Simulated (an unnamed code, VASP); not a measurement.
W18S35O: VASP beside the unnamed code

```
W O S
1.0
     9.54000    0.00000    0.00000
    -4.77000    8.26188    0.00000
     0.00000    0.00000   12.50000
W O S
18 1 35
Direct
  0.11111 0.22222 0.24950
  0.11113 0.55550 0.24988
  0.11113 0.88896 0.24988
  0.44438 0.22221 0.24988
  0.44438 0.55550 0.24988
  0.44444 0.88889 0.24989
  0.77783 0.22221 0.24988
  0.77778 0.55556 0.24983
  0.77783 0.88896 0.24988
  0.21832 0.11502 0.75079
  0.21832 0.43663 0.75079
  0.22263 0.77798 0.74706
  0.55535 0.11070 0.74706
  0.55457 0.44395 0.74849
  0.55535 0.77798 0.74706
  0.89670 0.11502 0.75079
  0.88938 0.44395 0.74849
  0.88938 0.77876 0.74849
  0.11111 0.22222 0.66273
  0.11144 0.55100 0.62316
  0.11144 0.89377 0.62316
  0.43956 0.22190 0.62316
  0.43956 0.55100 0.62316
  0.44444 0.88889 0.62141
  0.78233 0.22190 0.62316
  0.77778 0.55556 0.62320
  0.78233 0.89377 0.62316
  0.22236 0.11097 0.12426
  0.22236 0.44473 0.12426
  0.22223 0.77778 0.12438
  0.55555 0.11110 0.12438
  0.55552 0.44442 0.12432
  0.55555 0.77778 0.12438
  0.88860 0.11097 0.12426
  0.88891 0.44442 0.12432
  0.88891 0.77782 0.12432
  0.11111 0.22222 0.88276
  0.11296 0.55618 0.87338
  0.11296 0.89012 0.87338
  0.44322 0.22037 0.87338
  0.44322 0.55618 0.87338
  0.44444 0.88889 0.87225
  0.77716 0.22037 0.87338
  0.77778 0.55556 0.87380
  0.77716 0.89012 0.87338
  0.22198 0.11135 0.37533
  0.22198 0.44396 0.37533
  0.22217 0.77775 0.37537
  0.55558 0.11116 0.37537
  0.55549 0.44441 0.37536
  0.55558 0.77775 0.37537
  0.88938 0.11135 0.37533
  0.88892 0.44441 0.37536
  0.88892 0.77784 0.37536
```

Alike in both runs: task electric field gradients; functional r2SCAN; k mesh 3 × 3 × 2; occupations fermi-dirac, width 0.01 eV; no spin polarisation.

|  | VASP | unnamed code |
| --- | --- | --- |
| version | VASP 6.6.1 | unnamed code |
| potentials or method | VASP PAW PBE potentials, release 64 (W_sv, O, S) | plane-wave PAW, scalar-relativistic |
| plane-wave cutoff (eV) | 520 | 500 |
| valence electrons in the cell | 468 | 468 |

```tsv
	VASP	unnamed code	unnamed code less VASP
gap on the k mesh at the Fermi level (eV)	1.16	1.14	-0.019
pressure (GPa)	-1.0	-1.2	-0.21
traceless stress, the component that is largest in VASP (GPa)	0.44	0.51	+0.062
rms of the force components (eV/Å)	0.106	0.119	+0.0126
size of Vzz on the site where it differs most (V/Å²)	125.2	150.3	+25.12
```

VASP's potentials were made for PBE, not for r2SCAN. Atom by atom the forces differ by 0.023 eV/Å (rms over components). The functional is the same, so the differences come from potentials, cutoffs and numerics.

Neither program's run includes spin-orbit coupling.

Cost of the runs:

- unnamed code: 221 s of wall time on 4 threads of an Arm Neoverse V1, started by `dft run input.yaml --threads 4 --pin off --max-ram 8192MiB --backend cpu --events-out ev --progress --plain --runs-dir out`.

Each run was timed once on a host shared with other jobs, which can slow it. A time includes anything else that the run computed. The unnamed code was a development build.
